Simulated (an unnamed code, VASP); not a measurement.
**GeIrRu3: VASP beside the unnamed code**

```
Ge Ru Ir
1.0
     5.03331    0.00000    0.00000
    -2.51665    4.35897    0.00000
     0.00000    0.00000    4.57450
Ge Ru Ir
1 3 1
Direct
  0.00000 0.00000 0.00000
  0.50000 0.00000 0.00000
  0.00000 0.50000 0.00000
  0.50000 0.50000 0.00000
  0.00000 0.00000 0.50000
```

Alike in both runs: functional PBE; k mesh 12 × 12 × 8; occupations gaussian, width 0.1 eV; no spin polarisation.

The unnamed code relaxed the structure, and its values are those at the end. VASP's run is a single point on that final structure, the one shown.

```csv
,VASP,unnamed code
version,VASP 6.6.1,unnamed code
potentials or method,"VASP PAW PBE potentials, release 64 (Ge_d, Ru_sv, Ir_sv_GW)","scalar-relativistic, plane waves, PAW"
plane-wave cutoff (eV),560,420
valence electrons in the cell,79,79
```

|  | VASP | unnamed code | unnamed code less VASP |
| --- | --- | --- | --- |
| gap on the k mesh at the Fermi level (eV) | none | none | - |
| pressure (GPa) | -0.3 | 0.0 | +0.29 |

A gap of «none» marks a metal or a gap that the smearing closes. The functional is the same, so the differences come from potentials, cutoffs and numerics.

Spin-orbit coupling is off throughout.

Run times:

- unnamed code: 33 s of wall time on 1 thread of an AMD EPYC 9R45 (Zen 5), started by `dft run input.yaml --threads 1 --pin off --max-ram 2560MiB --backend cpu --events-out ev --progress --plain --runs-dir out`.

Each run was timed once on a shared host, so it is rough. The unnamed code's time covers its whole relaxation, of 5 steps. The unnamed code was a development build. These times show the scale of the cost.
